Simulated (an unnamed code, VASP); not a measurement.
# One calculation of ZrS, two programs

```xyz
2
Lattice="0.0000 2.5861 2.5861 2.5861 0.0000 2.5861 2.5861 2.5861 0.0000" Properties=species:S:1:pos:R:3 pbc="T T T"
Zr    0.0000    0.0000    0.0000
S     2.5861    2.5861    2.5861
```

Alike in both runs: task single point; functional r2SCAN; k mesh 14 × 14 × 14; occupations gaussian, width 0.1 eV; no spin polarisation.

|  | VASP | unnamed code |
| --- | --- | --- |
| version | VASP 6.6.1 | unnamed code |
| potentials or method | VASP PAW PBE potentials, release 64 (Zr_sv, S), cutoff 520 eV | scalar-relativistic, plane waves, PAW |
| valence electrons in the cell | 18 | 18 |

|  | VASP | unnamed code | unnamed code less VASP |
| --- | --- | --- | --- |
| gap on the k mesh at the Fermi level (eV) | none | none | - |
| pressure (GPa) | 4.5 | 4.5 | +0.01 |

VASP's potentials were made for PBE, not for r2SCAN. A gap of «none» marks a metal or a gap that the smearing closes.

How long it took:

- unnamed code: 5.6 s of wall time on 1 thread of an Intel Xeon Platinum 8559C (Emerald Rapids), started by `dft run input.yaml --threads 1 --pin off --max-ram 2560MiB --backend cpu --events-out ev --progress --plain --runs-dir out`.

Each time is that of a single run on a host shared with other jobs, which can slow it. A run may also have computed things that aren't shown. The unnamed code was a development build.
